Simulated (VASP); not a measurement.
# HfC in VASP: notebook

Aim: see how the results for HfC move with the level of theory and the settings. Levels: PBE, r2SCAN. Tasks: single point, relaxation of shape and atoms at fixed volume.

All numbers are computed with VASP 6.6.1; they aren't measurements. Logs are shortened: lines on timing, memory, paths and dates and some standing lists are left out, and cuts for length are marked.

### 1 The cell of the first run

It takes space group P6_3/mmc (No. 194, hexagonal). Conventional cell: a = 3.429 Å, b = 3.429 Å, c = 5.424 Å, α = 90.00°, β = 90.00°, γ = 120.00°. Within 3.2 Å of Hf (site symmetry -6m2) lie 6 C at 2.40 Å. C (site symmetry -3m) has 6 Hf at 2.40 Å and 2 C at 2.71 Å within 3.2 Å.

### 2 Single point, PBE (13.80 Å³/atom)

INCAR reads:

```
SYSTEM = HfC
PREC = Accurate
ENCUT = 520
EDIFF = 1E-7
ISMEAR = 0
SIGMA = 0.05
LREAL = .FALSE.
LASPH = .TRUE.
NELM = 100
ALGO = Normal
ISIF = 2
LWAVE = .FALSE.
LCHARG = .TRUE.
GGA = PE
LELF = .TRUE.
LVHAR = .TRUE.
NBANDS = 22
```

KPOINTS reads:

```
regular mesh
0
G
  12 12 8
  0 0 0
```

POSCAR reads:

```
HfC
1.0
    3.4286514419      0.0000000000      0.0000000000
   -1.7143257210      2.9692992494      0.0000000000
    0.0000000000      0.0000000000      5.4238824130
Hf C
2 2
Direct
    0.3333333333      0.6666666667      0.2500000000
    0.6666666667      0.3333333333      0.7500000000
    0.0000000000      0.0000000000      0.0000000000
    0.0000000000      0.0000000000      0.5000000000
```

Potentials or basis: VASP PAW PBE potentials, release 64 (Hf_pv, C).

Run with:

```
$ cat potpaw_PBE.64/Hf_pv/POTCAR potpaw_PBE.64/C/POTCAR > POTCAR
$ mpirun -np 1 vasp_std > vasp.out
```

OUTCAR:

```text
SYSTEM = HfC
   PREC = Accurate
   ENCUT = 520
   EDIFF = 1E-7
   ISMEAR = 0
   LREAL = .FALSE.
   LASPH = .TRUE.
   NELM = 100
   ISIF = 2
   GGA = PE

 ion  position               nearest neighbor table
   1  0.333  0.667  0.250-   3 2.40   4 2.40   3 2.40   4 2.40   3 2.40   4 2.40   2 3.36   2 3.36
                             2 3.36   2 3.36   2 3.36   2 3.36
   2  0.667  0.333  0.750-   3 2.40   4 2.40   3 2.40   4 2.40   3 2.40   4 2.40   1 3.36   1 3.36
                             1 3.36   1 3.36   1 3.36   1 3.36
   3  0.000  0.000  0.000-   1 2.40   2 2.40   2 2.40   1 2.40   2 2.40   1 2.40
   4  0.000  0.000  0.500-   1 2.40   2 2.40   2 2.40   1 2.40   2 2.40   1 2.40

  LATTYP: Found a hexagonal cell.
 ALAT       =     3.4286514419
 C/A-ratio  =     1.5819287860

  Lattice vectors:

 A1 = (   3.4286514419,   0.0000000000,   0.0000000000)
 A2 = (  -1.7143257210,   2.9692992494,   0.0000000000)
 A3 = (   0.0000000000,   0.0000000000,   5.4238824130)

Analysis of symmetry for initial positions (statically):
=====================================================================
 Subroutine PRICEL returns:
 Original cell was already a primitive cell.

 Routine SETGRP: Setting up the symmetry group for a
 hexagonal supercell.

 Subroutine GETGRP returns: Found 24 space group operations
 (whereof 12 operations were pure point group operations)
 out of a pool of 24 trial point group operations.

The static configuration has the point symmetry D_3d.
 The point group associated with its full space group is D_6h.

Analysis of symmetry for dynamics (positions and initial velocities):
=====================================================================
 Subroutine PRICEL returns:
 Original cell was already a primitive cell.

 Routine SETGRP: Setting up the symmetry group for a
 hexagonal supercell.

 Subroutine GETGRP returns: Found 24 space group operations
 (whereof 12 operations were pure point group operations)
 out of a pool of 24 trial point group operations.

The dynamic configuration has the point symmetry D_3d.
 The point group associated with its full space group is D_6h.

 Subroutine INISYM returns: Found 24 space group operations
 (whereof 12 operations are pure point group operations),
 and found     1 'primitive' translations

----------------------------------------------------------------------------------------

                                     Primitive cell

  volume of cell :      55.2189

  direct lattice vectors                    reciprocal lattice vectors
     3.428651442  0.000000000  0.000000000     0.291659860  0.168389899  0.000000000
    -1.714325721  2.969299249  0.000000000     0.000000000  0.336779798  0.000000000
     0.000000000  0.000000000  5.423882413     0.000000000  0.000000000  0.184369779

  length of vectors
     3.428651442  3.428651442  5.423882413     0.336779798  0.336779798  0.184369779

  position of ions in fractional coordinates (direct lattice)
     0.333333333  0.666666667  0.250000000
     0.666666667  0.333333333  0.750000000
     0.000000000  0.000000000  0.000000000
     0.000000000  0.000000000  0.500000000

  ion indices of the primitive-cell ions
   primitive index   ion index
                 1           1
                 2           2
                 3           3
                 4           4

----------------------------------------------------------------------------------------

 KPOINTS: regular mesh

Automatic generation of k-mesh.
 Grid dimensions read from file:
 generate k-points for:   12   12    8

 Generating k-lattice:

  Cartesian coordinates                     Fractional coordinates (reciprocal lattice)
     0.024304988  0.014032492  0.000000000     0.083333333 -0.000000000  0.000000000
     0.000000000  0.028064983  0.000000000     0.000000000  0.083333333  0.000000000
     0.000000000  0.000000000  0.023046222     0.000000000  0.000000000  0.125000000

  Length of vectors
     0.028064983  0.028064983  0.023046222

  Shift w.r.t. Gamma in fractional coordinates (k-lattice)
     0.000000000  0.000000000  0.000000000

 Subroutine IBZKPT returns following result:
 ===========================================

 Found     95 irreducible k-points:

 Following reciprocal coordinates:
            Coordinates               Weight
  0.000000  0.000000  0.000000      1.000000
  0.083333 -0.000000  0.000000      6.000000
  0.166667  0.000000  0.000000      6.000000
  0.250000 -0.000000  0.000000      6.000000
  0.333333 -0.000000  0.000000      6.000000
  0.416667  0.000000  0.000000      6.000000
[... 16 lines left out ...]
  0.250000 -0.000000  0.125000     12.000000
  0.333333 -0.000000  0.125000     12.000000
 [... further k-points ...]
   k-points           NKPTS =     95   k-points in BZ     NKDIM =     95   number of bands    NBANDS=     22
   number of dos      NEDOS =    301   number of ions     NIONS =      4
   total plane-waves  NPLWV =  31360
   dimension x,y,z NGX =    28 NGY =   28 NGZ =   40
   dimension x,y,z NGXF=    56 NGYF=   56 NGZF=   80
   ions per type =               2   2
   NGX,Y,Z   is equivalent  to a cutoff of  13.58, 13.58, 12.26 a.u.
   NGXF,Y,Z  is equivalent  to a cutoff of  27.15, 27.15, 24.52 a.u.
 SYSTEM =  HfC
   PREC   = accura    normal or accurate (medium, high low for compatibility)
   ISTART =      0    job   : 0-new  1-cont  2-samecut
   ICHARG =      2    charge: 1-file 2-atom 10-const
   ISPIN  =      1    spin polarized calculation?
   LNONCOLLINEAR =      F non collinear calculations
   LSORBIT =      F    spin-orbit coupling
   LASPH  =      T    aspherical Exc in radial PAW
   ENCUT  =  520.0 eV  38.22 Ry    6.18 a.u.   6.38  6.38 10.08*2*pi/ulx,y,z
   NELM   =    100;   NELMIN=  2; NELMDL= -5     # of ELM steps
   EDIFF  = 0.1E-06   stopping-criterion for ELM
   LREAL  =      F    real-space projection
   EDIFFG = 0.1E-05   stopping-criterion for IOM
   NSW    =      0    number of steps for IOM
   IBRION =     -1    ionic relax: 0-MD 1-quasi-New 2-CG
   NFREE  =      0    steps in history (QN), initial steepest desc. (CG)
   ISIF   =      2    stress and relaxation
   ISYM   =      2    0-nonsym 1-usesym 2-fastsym
   POTIM  = 0.5000    time-step for ionic-motion
   TEBEG  =    0.0;   TEEND  =   0.0 temperature during run
   PSTRESS=    0.0 pullay stress
   NELECT =      28.0000    total number of electrons
   NUPDOWN=      -1.0000    fix difference up-down
   EMIN   =  10.00;   EMAX   =-10.00  energy-range for DOS
   EFERMI =   0.00;   METHOD = LEGACY
   ISMEAR =     0;   SIGMA  =   0.05  broadening in eV -4-tet -1-fermi 0-gaus
   EFERMI_NEDOS =   21; number of points for ismear=-14 and -15
   IALGO  =     38    algorithm
   IMIX   =      4    mixing-type and parameters
     AMIX     =   0.40;   BMIX     =  1.00
     AMIX_MAG =   1.60;   BMIX_MAG =  1.00
  volume/ion in A,a.u.               =      13.80        93.16
  Fermi-wavevector in a.u.,A,eV,Ry     =   1.305464  2.466970 23.187551  1.704237
  Thomas-Fermi vector in A             =   2.436332
   LORBIT       =      0    0 simple, 1 ext, 2 COOP (PROOUT), +10 PAW based schemes
   GGA     = PE    functional components
   LHFCALC =     F    Hartree Fock is set to
   AEXX    =    0.0000 exact exchange contribution
   IVDW    =     0    specifies the selected vdW correction
   LEPSILON=     F    determine dielectric tensor
   LRPA    =     F    only Hartree local field effects (RPA)
 non-spin polarized calculation
 Gauss-broadening in eV      SIGMA  =   0.05
  energy-cutoff  :      520.00
  volume of cell :       55.22
 maximum number of plane-waves:      1510
 NGX is ok and might be reduce to    28

 number of electron      28.0000003 magnetization

 Free energy of the ion-electron system (eV)
  ---------------------------------------------------
  ext. energy  EPLUGINS =         0.00000000
  ---------------------------------------------------
  free energy    TOTEN  =       -40.97800339 eV

  energy without entropy =      -40.97736580  energy(sigma->0) =      -40.97768460

 E-fermi :   5.8310     XC(G=0): -11.8344

 val. band max:        5.7963381162   @ k =   0.2500   0.2500   0.2500
 cond. band min:       5.8355142338   @ k =   0.3333   0.2500   0.0000
 fundamental gap:      0.0391761175
 Fermi energy:         5.8310103518

 k-point     1 :       0.0000    0.0000    0.0000
  band No.  band energies     occupation
      1     -25.1338      2.00000
      2     -24.7305      2.00000
      3     -24.7305      2.00000
      4     -24.6699      2.00000
      5     -24.6699      2.00000
      6     -24.6301      2.00000
[... 14 lines left out ...]
     21       9.0805      0.00000
     22      12.9185      0.00000

 k-point     2 :       0.0833   -0.0000    0.0000
  band No.  band energies     occupation
      1     -25.1224      2.00000
      2     -24.7536      2.00000
      3     -24.7391      2.00000
      4     -24.6920      2.00000
      5     -24.6714      2.00000
      6     -24.6342      2.00000
[... 14 lines left out ...]
     21       9.6478      0.00000
     22      12.6316      0.00000

 k-point     3 :       0.1667    0.0000    0.0000
  band No.  band energies     occupation
      1     -25.0901      2.00000
      2     -24.8172      2.00000
      3     -24.7611      2.00000
      4     -24.7508      2.00000
      5     -24.6771      2.00000
      6     -24.6466      2.00000
[... 14 lines left out ...]
     21      10.7234      0.00000
     22      11.8649      0.00000
[... 476 lines left out ...]
 k-point    23 :       0.2500   -0.0000    0.1250
  band No.  band energies     occupation
      1     -25.0380      2.00000
      2     -24.8946      2.00000
      3     -24.8370      2.00000
      4     -24.7851      2.00000
      5     -24.6908      2.00000
      6     -24.6727      2.00000
[... 14 lines left out ...]
     21      11.5526      0.00000
     22      11.6097      0.00000

 k-point    24 :       0.3333   -0.0000    0.1250
  band No.  band energies     occupation
      1     -25.0256      2.00000
      2     -24.9478      2.00000
      3     -24.9048      2.00000
      4     -24.8109      2.00000
      5     -24.7025      2.00000
      6     -24.6975      2.00000
[... 14 lines left out ...]
     21      11.3863      0.00000
     22      11.9000      0.00000

 [... further k-points ...]
[... 5 lines left out ...]
  --------------------------------------------------------------------------------------
  -------------------------------------------------------------------------------------
  Total       -6.5313945     -6.5313945     -6.5421595      0.0000000      0.0000000      0.0000000
  in kB     -189.5086005   -189.5086005   -189.8209489      0.0000000      0.0000000      0.0000000
  external PRESSURE =    -189.6127166 kB  Pullay stress =       0.0000000 kB

 VOLUME and BASIS-vectors are now :
 -----------------------------------------------------------------------------
  energy-cutoff  :      520.00
  volume of cell :       55.22
      direct lattice vectors                 reciprocal lattice vectors
     3.428651442  0.000000000  0.000000000     0.291659860  0.168389899  0.000000000
    -1.714325721  2.969299249  0.000000000     0.000000000  0.336779798  0.000000000
     0.000000000  0.000000000  5.423882413     0.000000000  0.000000000  0.184369779

 POSITION                                       TOTAL-FORCE (eV/Angst)
 -----------------------------------------------------------------------------------
     -0.00000      1.97953      1.35597         0.000000     -0.000000      0.000000
      1.71433      0.98977      4.06791        -0.000000      0.000000      0.000000
      0.00000      0.00000      0.00000        -0.000000      0.000000      0.000000
      0.00000      0.00000      2.71194        -0.000000      0.000000      0.000000
 -----------------------------------------------------------------------------------
    total drift:                               -0.000000      0.000000     -0.000000

  FREE ENERGIE OF THE ION-ELECTRON SYSTEM (eV)
  ---------------------------------------------------
  free  energy   TOTEN  =       -40.9780033903 eV

  energy  without entropy=      -40.9773658047  energy(sigma->0) =      -40.97768460
```

Wall time 56 s (1 thread of Intel Xeon 6975P-C (Granite Rapids), shared host); peak memory 0.24 GiB.

What came out:

```
Free energy            : -40.9780 eV
Pressure               : -19.0 GPa
Band gap on the k mesh : zero (bands 14 and 15 overlap by 1.20 eV)
```

Caveat: the cell stands under tension; spin-orbit coupling is left out, which moves the levels of the heavy elements.

[end of part 1 of 3]

The gap in the log of VASP goes by the Fermi energy; the results here count the filled bands.